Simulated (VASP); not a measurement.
**Ti8CO16 (a cell with a defect): single point with PBE**

The system is Ti8CO16 (a cell with a defect).

```
CELL_PARAMETERS angstrom
4.64331 4.64331 0.00000
-4.64331 4.64331 0.00000
0.00000 0.00000 5.92773
ATOMIC_POSITIONS crystal
Ti 0.99340 0.47565 0.96849
Ti 0.51884 0.05135 0.96788
Ti 0.98016 0.02731 0.26006
Ti 0.45375 0.53040 0.24597
Ti 0.95854 0.49513 0.46350
Ti 0.53739 0.00341 0.51778
Ti 0.02700 0.97963 0.73566
Ti 0.48685 0.48649 0.71723
O 0.17784 0.44325 0.28328
O 0.71385 0.97291 0.22272
O 0.99003 0.18855 0.00587
O 0.43964 0.73101 0.98911
O 0.08765 0.77647 0.04552
O 0.51197 0.32260 0.01043
O 0.30282 0.97581 0.22707
O 0.78307 0.53460 0.24555
O 0.20017 0.47011 0.77246
O 0.72365 0.96550 0.76563
O 0.96181 0.19146 0.52120
O 0.47968 0.70829 0.51869
O 0.01715 0.78456 0.52414
O 0.51817 0.30429 0.48209
O 0.30928 0.03819 0.72648
O 0.78919 0.51269 0.76843
C 0.28453 0.78180 0.13827
```

* Program: VASP 6.6.1
* Task: single point
* Functional: PBE
* Potentials or basis: VASP PAW PBE potentials, release 64 (Ti_sv, O, C)
* Cutoff: 520 eV
* k mesh: 1 × 1 × 1
* Occupations: fermi-dirac, width 0.01 eV
* Spin: no spin polarisation
* Dipole correction: no
* Further INCAR settings: ALGO = Normal; EDIFF = 1e-06; NBANDS = 116

```
Pressure      : 8.7 GPa
Largest force : 0.209 eV/Å
```

Forces on the atoms (eV/Å):
```
Ti  -0.020  0.012  0.103
Ti   0.024 -0.038  0.039
Ti   0.076  0.044 -0.002
Ti   0.043  0.031  0.008
Ti   0.026  0.008  0.132
Ti  -0.009  0.004 -0.064
Ti  -0.026  0.001  0.106
Ti   0.003  0.012  0.083
O    0.042  0.005 -0.039
O   -0.032 -0.065 -0.014
O   -0.003 -0.012 -0.024
O    0.122  0.077 -0.151
O   -0.108 -0.096 -0.061
O   -0.032  0.041  0.001
O   -0.106  0.125  0.083
O   -0.083 -0.054 -0.089
O    0.029  0.036 -0.055
O    0.032  0.011  0.001
O   -0.041  0.026  0.022
O   -0.033  0.031 -0.018
O    0.043 -0.044 -0.066
O    0.033 -0.024 -0.048
O    0.002  0.017  0.001
O   -0.057 -0.039 -0.055
C    0.074 -0.110  0.104
```

Stress tensor (GPa, compression positive):
```
 3.77  0.04  0.89
 0.04 13.04 -1.86
 0.89 -1.86  9.44
```

Levels at points of the mesh, in eV from the Fermi level:
```csv
k point,band 96,band 97,band 98,band 99,band 100,band 101
"(0.00, 0.00, 0.00)",-2.76,-1.23,-0.14,0.14,0.19,0.31
```

It took 2.2 min on 1 thread of Intel Xeon 8481C (shared host), peak memory 0.32 GiB.

Caveat: the k points lie up to 1.06 Å⁻¹ apart, too coarse for converged energies, forces and pressures.
